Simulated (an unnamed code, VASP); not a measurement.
Two plane-wave programs on NiO

POSCAR

```
NiO
1.0
    2.0942984958      2.0942984958      0.0000000000
   -2.0942984958      2.0942984958      0.0000000000
    0.0000000000      0.0000000000      4.1048250518
Ni O
2 2
Direct
    0.0000000000      0.0000000000      0.0000000000
    0.5000000000      0.5000000000      0.5000000000
    0.5000000000      0.5000000000      0.0000000000
    0.0000000000      0.0000000000      0.5000000000
```

File INCAR.step1:

```
PREC     = Accurate       # precision mode
ENCUT    = 520            # plane-wave cutoff, eV
ISMEAR   = 0              # smearing method
SIGMA    = 0.02           # smearing width, eV
LREAL    = F              # projectors in reciprocal space
LASPH    = T              # aspherical terms in the spheres
NELM     = 150            # most SCF steps
ISPIN    = 2              # spin polarisation
MAGMOM   = 1.84 1.84 0.31 0.31 # initial moments
LMAXMIX  = 4              # l up to which the mixer works
NBANDS   = 28             # bands
GGA      = PE             # functional
ALGO     = Normal         # electronic algorithm
EDIFF    = 1E-4           # SCF threshold, eV
LWAVE    = T              # write WAVECAR
LCHARG   = F              # write CHGCAR
```

The input INCAR.step2:

```
PREC     = Accurate       # precision mode
ENCUT    = 520            # plane-wave cutoff, eV
EDIFF    = 1E-6           # SCF threshold, eV
ISMEAR   = 0              # smearing method
SIGMA    = 0.02           # smearing width, eV
LREAL    = F              # projectors in reciprocal space
LASPH    = T              # aspherical terms in the spheres
NELM     = 150            # most SCF steps
ALGO     = Normal         # electronic algorithm
ISIF     = 2              # what is computed and relaxed
LWAVE    = F              # write WAVECAR
LCHARG   = F              # write CHGCAR
ISPIN    = 2              # spin polarisation
MAGMOM   = 1.84 1.84 0.31 0.31 # initial moments
LORBIT   = 11             # projections on sites
LMAXMIX  = 4              # l up to which the mixer works
METAGGA  = R2SCAN         # meta-GGA
LMIXTAU  = T            
NBANDS   = 28             # bands
ISTART   = 1
```

Contents of KPOINTS:

```
regular mesh
0
Gamma
  10 10 8
```

Input for the unnamed code:

```yaml
crystal:
  lattice:
    - [2.0942984958, 2.0942984958, 0.0]
    - [-2.0942984958, 2.0942984958, 0.0]
    - [0.0, 0.0, 4.1048250518]
  atoms:
    - { symbol: Ni, position: [0.0, 0.0, 0.0], spin: 1.84 }
    - { symbol: Ni, position: [0.5, 0.5, 0.5], spin: 1.84 }
    - { symbol: O, position: [0.5, 0.5, 0.0], spin: 0.31 }
    - { symbol: O, position: [0.0, 0.0, 0.5], spin: 0.31 }
basis:
  ecutwfc: 500
kpoints:
  mp_grid: { grid: [10, 10, 8] }
hamiltonian:
  xc: r2scan
scf:
  occupations: { method: gaussian, width: 0.02 }
output:
  forces: true
  stress: true
  eigenvalues: true
  populations: true
magnetization:
  spin_polarized: true
```

Change from the starting cell: strain along c alone, the other axes held, atoms relaxed: -2.0 %.

Alike in both runs: task single point; functional r2SCAN; k mesh 10 × 10 × 8; occupations gaussian, width 0.02 eV; collinear spin.

```csv
,VASP,unnamed code
version,VASP 6.6.1,unnamed code
potentials or method,"VASP PAW PBE potentials, release 64 (Ni, O)","scalar-relativistic, plane waves, PAW"
plane-wave cutoff (eV),520,500
valence electrons in the cell,32,48
```

```csv
,VASP,unnamed code,unnamed code less VASP
gap on the k mesh at the Fermi level (eV),0.56,0.64,+0.082
least direct gap on the mesh (eV),1.55,1.63,+0.075
pressure (GPa),4.8,4.7,-0.05
"traceless stress, the component that is largest in VASP (GPa)",3.99,3.93,-0.064
net moment per atom (μB),1.00,1.00,0.000
size of the moment on the site where the two differ most (μB),1.69,1.66,-0.030
```

VASP's potentials were made for PBE, not for r2SCAN. Site moments also hang on the region over which each program counts them. VASP's potentials hold 32 valence electrons a cell and the unnamed code's 48, so a difference there can come from the potentials and not from the codes. The unnamed code's warnings: stability check not made.

How long it took:

- unnamed code: 81 s of wall time on 1 thread of an Intel Xeon Platinum 8259CL (Skylake/Cascade Lake), started by `dft run input.yaml --threads 1 --pin off --max-ram 2560MiB --backend cpu --events-out ev --progress --plain --runs-dir out`.

Each run was timed once on a shared host, so it is rough. A run may also have computed things that aren't shown. The unnamed code was a development build.
